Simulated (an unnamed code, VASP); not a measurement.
# InSb: VASP beside the unnamed code

```
In Sb
1.0
     5.35700    0.00000    0.00000
     0.00000    5.71200    0.00000
     0.00000    0.00000    3.12426
In Sb
2 2
Direct
  0.00000 0.00000 0.14243
  0.50000 0.50000 0.85757
  0.50000 0.00000 0.69715
  0.00000 0.50000 0.30285
```

Change from the starting cell: z stretched by +2 %, ions relaxed.

Alike in both runs: functional PBE; k mesh 9 × 8 × 15; occupations fermi-dirac, width 0.05 eV; no spin polarisation.

The unnamed code relaxed the structure, and its values are those at the end. VASP's run is a single point on that final structure, the one shown.

```csv
,VASP,unnamed code
version,VASP 6.6.1,unnamed code
potentials or method,"VASP PAW PBE potentials, release 64 (In_d, Sb)","plane-wave PAW, scalar-relativistic"
plane-wave cutoff (eV),520,420
valence electrons in the cell,36,56
```

```csv
,VASP,unnamed code,unnamed code less VASP
pressure (GPa),11.4,11.4,+0.01
```

VASP's potentials hold 36 valence electrons a cell and the unnamed code's 56, so a difference there can come from the potentials and not from the codes. The unnamed code's warnings: stress scf threshold loose.

Neither program's run includes spin-orbit coupling.

How long it took:

- unnamed code: 159 s of wall time on 1 thread of an Intel Xeon Platinum 8259CL (Skylake/Cascade Lake), started by `dft run input.yaml --threads 1 --pin off --max-ram 3072MiB --backend cpu --events-out ev --progress --plain --runs-dir out`.

Each time is that of a single run on a host shared with other jobs, which can slow it. The unnamed code's time covers its whole relaxation, of 4 steps. The unnamed code was a development build.
